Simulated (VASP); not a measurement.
# CaRu (P-6m2) in VASP: further runs, part 2 of 3

VASP 6.6.1.

**3. Relaxation of cell and atoms, PBE**

This run uses another cell than the first one, of 27.73 Å³/atom.

Input file INCAR:

```
PREC = Accurate
ENCUT = 500
EDIFF = 1E-7
ISMEAR = 0
SIGMA = 0.1
LREAL = F
LASPH = T
NELM = 120
ALGO = Normal
ISIF = 3
LWAVE = F
LCHARG = F
GGA = PE
IBRION = 2
NSW = 90
EDIFFG = -0.04
GGA_COMPAT = F
NELMIN = 4
```

Input file KPOINTS:

```
Automatic mesh
0
Gamma
  6 6 4
```

Input file POSCAR:

```
CaRu
1.0
    3.3974490900      0.0000000000      0.0000000000
   -1.6987245400      2.9422772200      0.0000000000
    0.0000000000      0.0000000000      5.5480343600
Ca Ru
1 1
Direct
    0.3333333300      0.6666666700      0.0000000000
    0.6666666700      0.3333333300      0.5000000000
```

Potentials or basis: VASP PAW PBE potentials, release 64 (Ca_sv, Ru_pv).

Launch:

```bash
$ cat potpaw_PBE.64/Ca_sv/POTCAR potpaw_PBE.64/Ru_pv/POTCAR > POTCAR
$ mpirun -np 1 vasp_std > vasp.out
```

OUTCAR:

```text
PREC = Accurate
   ENCUT = 500
   EDIFF = 1E-7
   ISMEAR = 0
   LREAL = F
   LASPH = T
   NELM = 120
   ISIF = 3
   GGA = PE
   IBRION = 2
   NSW = 90
   EDIFFG = -0.04
   NELMIN = 4

 ion  position               nearest neighbor table
   1  0.333  0.667  0.000-
   2  0.667  0.333  0.500-

  LATTYP: Found a hexagonal cell.
 ALAT       =     3.3974490900
 C/A-ratio  =     1.6329999988

  Lattice vectors:

 A1 = (   3.3974490900,   0.0000000000,   0.0000000000)
 A2 = (  -1.6987245400,   2.9422772200,   0.0000000000)
 A3 = (   0.0000000000,   0.0000000000,   5.5480343600)

Analysis of symmetry for initial positions (statically):
=====================================================================
 Subroutine PRICEL returns:
 Original cell was already a primitive cell.

 Routine SETGRP: Setting up the symmetry group for a
 hexagonal supercell.

 Subroutine GETGRP returns: Found 12 space group operations
 (whereof 12 operations were pure point group operations)
 out of a pool of 24 trial point group operations.

The static configuration has the point symmetry D_3h.

Analysis of symmetry for dynamics (positions and initial velocities):
=====================================================================
 Subroutine PRICEL returns:
 Original cell was already a primitive cell.

 Routine SETGRP: Setting up the symmetry group for a
 hexagonal supercell.

 Subroutine GETGRP returns: Found 12 space group operations
 (whereof 12 operations were pure point group operations)
 out of a pool of 24 trial point group operations.

The dynamic configuration has the point symmetry D_3h.

 Subroutine INISYM returns: Found 12 space group operations
 (whereof 12 operations are pure point group operations),
 and found     1 'primitive' translations

----------------------------------------------------------------------------------------

                                     Primitive cell

  volume of cell :      55.4595

  direct lattice vectors                    reciprocal lattice vectors
[... 87 lines left out ...]
   IBRION =      2    ionic relax: 0-MD 1-quasi-New 2-CG
   NFREE  =      1    steps in history (QN), initial steepest desc. (CG)
   ISIF   =      3    stress and relaxation
   ISYM   =      2    0-nonsym 1-usesym 2-fastsym
   POTIM  = 0.5000    time-step for ionic-motion
   TEBEG  =    0.0;   TEEND  =   0.0 temperature during run
   PSTRESS=    0.0 pullay stress
   NELECT =      24.0000    total number of electrons
   NUPDOWN=      -1.0000    fix difference up-down
   EMIN   =  10.00;   EMAX   =-10.00  energy-range for DOS
   EFERMI =   0.00;   METHOD = LEGACY
   ISMEAR =     0;   SIGMA  =   0.10  broadening in eV -4-tet -1-fermi 0-gaus
   EFERMI_NEDOS =   21; number of points for ismear=-14 and -15
   IALGO  =     38    algorithm
   IMIX   =      4    mixing-type and parameters
     AMIX     =   0.40;   BMIX     =  1.00
     AMIX_MAG =   1.60;   BMIX_MAG =  1.00
  volume/ion in A,a.u.               =      27.73       187.13
  Fermi-wavevector in a.u.,A,eV,Ry     =   1.238283  2.340016 20.862432  1.533346
  Thomas-Fermi vector in A             =   2.372815
   LORBIT       =      0    0 simple, 1 ext, 2 COOP (PROOUT), +10 PAW based schemes
   GGA     = PE    functional components
   LHFCALC =     F    Hartree Fock is set to
   AEXX    =    0.0000 exact exchange contribution
   IVDW    =     0    specifies the selected vdW correction
   LEPSILON=     F    determine dielectric tensor
   LRPA    =     F    only Hartree local field effects (RPA)
 conjugate gradient relaxation of ions
 non-spin polarized calculation
 Gauss-broadening in eV      SIGMA  =   0.10
  energy-cutoff  :      500.00
  volume of cell :       55.46
 maximum number of plane-waves:      1424
 NGX is ok and might be reduce to    28

--------------------------------------- Ionic step        1  -------------------------------------------

 number of electron      23.9999997 magnetization

 Free energy of the ion-electron system (eV)
  ---------------------------------------------------
  ext. energy  EPLUGINS =         0.00000000
  ---------------------------------------------------
  free energy    TOTEN  =        -8.81508448 eV

  energy without entropy =       -8.79562905  energy(sigma->0) =       -8.80535676

 E-fermi :   3.6830     XC(G=0):  -9.5906

 val. band max:        3.6689124930   @ k =   0.1667   0.1667   0.5000
 cond. band min:       3.7262725918   @ k =   0.5000   0.0000   0.0000
 fundamental gap:      0.0573600988
 Fermi energy:         3.6829869997

 k-point     1 :       0.0000    0.0000    0.0000
  band No.  band energies     occupation
      1     -38.0177      2.00000
      2     -38.0177      2.00000
      3     -37.8496      2.00000
      4     -37.5756      2.00000
      5     -18.4544      2.00000
      6     -18.4544      2.00000
[... 459 lines left out ...]
--------------------------------------- Ionic step        3  -------------------------------------------

 number of electron      24.0000003 magnetization

 Free energy of the ion-electron system (eV)
  ---------------------------------------------------
  ext. energy  EPLUGINS =         0.00000000
  ---------------------------------------------------
  free energy    TOTEN  =        -9.88483960 eV

  energy without entropy =       -9.87065857  energy(sigma->0) =       -9.87774908

 E-fermi :   6.2547     XC(G=0): -11.1711

 val. band max:        6.2361515035   @ k =   0.1667  -0.0000   0.0000
 cond. band min:       6.2705352783   @ k =   0.1667  -0.0000   0.5000
 fundamental gap:      0.0343837748
 Fermi energy:         6.2546847094

 k-point     1 :       0.0000    0.0000    0.0000
  band No.  band energies     occupation
      1     -35.3561      2.00000
      2     -35.3561      2.00000
      3     -35.2047      2.00000
      4     -33.8925      2.00000
      5     -14.8133      2.00000
      6     -14.5951      2.00000
[... 417 lines left out ...]
  FREE ENERGIE OF THE ION-ELECTRON SYSTEM (eV)
  ---------------------------------------------------
  free  energy   TOTEN  =        -9.8848395970 eV

  energy  without entropy=       -9.8706585671  energy(sigma->0) =       -9.87774908

 reached required accuracy - stopping structural energy minimisation
```

OSZICAR:

```text
N       E                     dE             d eps       ncg     rms          rms(c)
DAV:   1     0.209203854151E+03    0.20920E+03   -0.13713E+04   672   0.142E+03
DAV:   2    -0.112849580284E+01   -0.21033E+03   -0.20846E+03   752   0.411E+02
DAV:   3    -0.917433544073E+01   -0.80458E+01   -0.77906E+01  1240   0.670E+01
[... 35 lines left out ...]
DAV:   5    -0.988483114706E+01   -0.10084E-04   -0.51546E-05   800   0.605E-02    0.176E-02
DAV:   6    -0.988483993798E+01   -0.87909E-05   -0.29693E-05  1024   0.254E-02    0.433E-03
DAV:   7    -0.988483967525E+01    0.26274E-06   -0.57927E-07   680   0.548E-03    0.154E-03
DAV:   8    -0.988483957202E+01    0.10323E-06   -0.28858E-08   336   0.154E-03    0.205E-04
DAV:   9    -0.988483959705E+01   -0.25030E-07   -0.50358E-09   336   0.524E-04
   3 F= -.98848396E+01 E0= -.98777491E+01  d E =-.106976E+01
```

CONTCAR:

```text
CaRu
   1.00000000000000
     3.1284204305925889   -0.0000000004571776    0.0000000000000000
    -1.5642102110881495    2.7092915668367263    0.0000000000000000
     0.0000000000000000    0.0000000000000000    4.6259020346228032
  Ca              Ru
     1     1
Direct
     0.3333333300000021    0.6666666699999979    0.0000000000000000
     0.6666666699999979    0.3333333300000021    0.5000000000000000

  0.00000000E+00  0.00000000E+00  0.00000000E+00
  0.00000000E+00  0.00000000E+00  0.00000000E+00
```

It took 61 s on 1 thread of Intel Xeon 8481C, shared host; peak memory 0.19 GiB.

Results:

```
Free energy                           : -9.8848 eV
Relaxed volume                        : 19.60 Å³/atom
Relaxed cell                          : a = 3.128 Å, b = 3.128 Å, c = 4.626 Å, α = 90.00°, β = 90.00°, γ = 120.00°
Space group after relaxing (to 0.1 Å) : P-6m2 (No. 187)
Energy gained by relaxing             : 534.9 meV/atom
Ionic steps                           : 3
Pressure after relaxing               : 0.0 GPa
Band gap on the k mesh                : zero (bands 12 and 13 overlap by 0.89 eV)
```

Step by step:
| step | energy change (eV) | largest force (eV/Å) | pressure (GPa) | volume (Å³) |
| --- | --- | --- | --- | --- |
| 1 | 0.0000 | 0.0000 | -13.07 | 55.46 |
| 2 | -1.0696 | 0.0000 | 0.30 | 39.08 |
| 3 | -1.0698 | 0.0000 | 0.02 | 39.21 |

Final structure:
```
Ca Ru
1.0
     3.12842    0.00000    0.00000
    -1.56421    2.70929    0.00000
     0.00000    0.00000    4.62590
Ca Ru
1 1
Cartesian
  0.0000 1.8062 0.0000
  1.5642 0.9031 2.3130
```

Levels at points of the mesh, in eV from the Fermi level:
| k point | band 9 | band 10 | band 11 | band 12 | band 13 | band 14 | band 15 | band 16 |
| --- | --- | --- | --- | --- | --- | --- | --- | --- |
| (0.00, 0.00, 0.00) | -2.62 | -0.83 | -0.83 | 0.16 | 0.16 | 2.32 | 2.85 | 3.89 |
| (0.50, 0.00, 0.00) | -1.93 | -1.73 | -0.50 | 0.21 | 1.22 | 2.25 | 2.65 | 4.25 |
| (0.00, 0.00, 0.50) | -2.35 | -0.93 | -0.93 | -0.84 | 0.04 | 0.04 | 3.18 | 4.42 |
| (0.50, 0.00, 0.50) | -2.39 | -1.28 | -0.11 | 0.83 | 1.20 | 1.55 | 3.43 | 3.90 |

Caveat: the volume moved by over 15 % at a fixed basis, so the end points are rough.

[end of part 2 of 3]

The gap in the log of VASP goes by the Fermi energy; the results here count the filled bands.